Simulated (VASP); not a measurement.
A run of VASP 6.6.1 is set up as follows.

The input INCAR:

```
SYSTEM = CoSi2
ALGO = Normal ; DIPOL = 0.5 0.5 0.698
EDIFF = 1E-6 ; ENCUT = 520
GGA = PE ; GGA_COMPAT = .False.
IDIPOL = 3 ; ISIF = 2
ISMEAR = 1 ; IVDW = 12
LASPH = .True. ; LCHARG = .False.
LDIPOL = .True. ; LREAL = .False.
LWAVE = .False. ; NBANDS = 26
NELM = 120 ; NELMDL = -8
PREC = Accurate ; SIGMA = 0.1
```

File KPOINTS:

```
k-points
0
Gamma
  12 12 1
  0 0 0
```

File POSCAR:

```
CoSi2
1.0
    3.8673370829      0.0000000000      0.0000000000
   -1.9336685415      3.3492121588      0.0000000000
    0.0000000000      0.0000000000     26.0365670023
Si Co
4 2
Direct
    0.6666666667      0.3333333333      0.6167091488
    0.0000000000      1.0000000000      0.6678081143
    0.3333333333      0.6666666667      0.7275720121
    0.6666666667      0.3333333333      0.7785684952
    0.3333333333      0.6666666667      0.6395733710
    0.0000000000      1.0000000000      0.7558863622
```

Potentials or basis: VASP PAW PBE potentials, release 64 (Si, Co).

Command:

```console
$ cat potpaw_PBE.64/Si/POTCAR potpaw_PBE.64/Co/POTCAR > POTCAR
$ mpirun -np 1 vasp_std > vasp.out
```

Problem. Predict the band gap on the k mesh.

Solution. Zero (bands 17 and 18 overlap by 2.20 eV).

Problem. Estimate the dispersion energy per atom.

Solution. -0.286 eV.

Problem. Estimate the largest force.

Solution. 0.041 eV/Å.

Forces on the atoms (eV/Å):
```
Si   0.000  0.000  0.015
Si   0.000  0.000 -0.022
Si   0.000  0.000  0.026
Si   0.000  0.000  0.003
Co   0.000  0.000  0.019
Co   0.000  0.000 -0.041
```

Spin polarisation is off, so any magnetic state and its effect on volume and gap are missing.

Time and hardware: the PBE+D3(BJ) single point behind this (6 atoms in its input) took 13 min (wall time) on one MPI rank of Intel Xeon 8259CL. The host was shared with other jobs, which can slow a run.
